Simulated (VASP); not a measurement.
Write the native input for VASP 6.6.1 that does the following.

| Quantity | Value |
| --- | --- |
| Task | single point |
| Functional | PBE |
| Potentials or basis | VASP PAW PBE potentials, release 64 (In_d, Sb) |
| Cutoff | 500 eV |
| k mesh | 9 × 9 × 9 |
| Occupations | gaussian, width 0.1 eV |
| Spin | no spin polarisation |
| Dipole correction | no |
| Further INCAR settings | ALGO = Normal; EDIFF = 1e-06; NBANDS = 16 |

The structure of InSb lies in POSCAR:

```
InSb
1.0
   -0.0276456484      3.2981258583      3.2981258583
    3.2981258583     -0.0276456484      3.2981258583
    3.2981258583      3.2981258583     -0.0276456484
In Sb
1 1
Direct
   -0.0006932195     -0.0006932195     -0.0006932195
    0.2506932195      0.2506932195      0.2506932195
```

This cell differs from its parent crystal: strained cell.

These files were run (other wordings do the same):

INCAR

```
SYSTEM = InSb
  PREC = Accurate
  ENCUT = 500
  EDIFF = 1E-6
  ISMEAR = 0
  SIGMA = 0.1
  LREAL = .FALSE.
  LASPH = .TRUE.
  NELM = 120
  ALGO = Normal
  ISIF = 2
  LWAVE = .FALSE.
  LCHARG = .FALSE.
  GGA = PE
  NBANDS = 16
  GGA_COMPAT = .FALSE.
```

KPOINTS

```
regular mesh
0
G
  9 9 9
  0 0 0
```

Potentials or basis: VASP PAW PBE potentials, release 64 (In_d, Sb).

The run is started by

```console
$ cat potpaw_PBE.64/In_d/POTCAR potpaw_PBE.64/Sb/POTCAR > POTCAR
$ mpirun -np 1 vasp_std > vasp.out
```

Results of the run:

The pressure is 0.2 GPa and the band gap on the k mesh is 0.08 eV.

Caveat: the cell differs from its parent crystal (strained cell); semilocal functionals underestimate gaps, and a narrow one can read as zero; spin-orbit coupling is left out, which moves the levels of the heavy elements.

It took 71 s on 1 thread of Intel Xeon 8481C, on a shared host, peak memory 0.26 GiB.
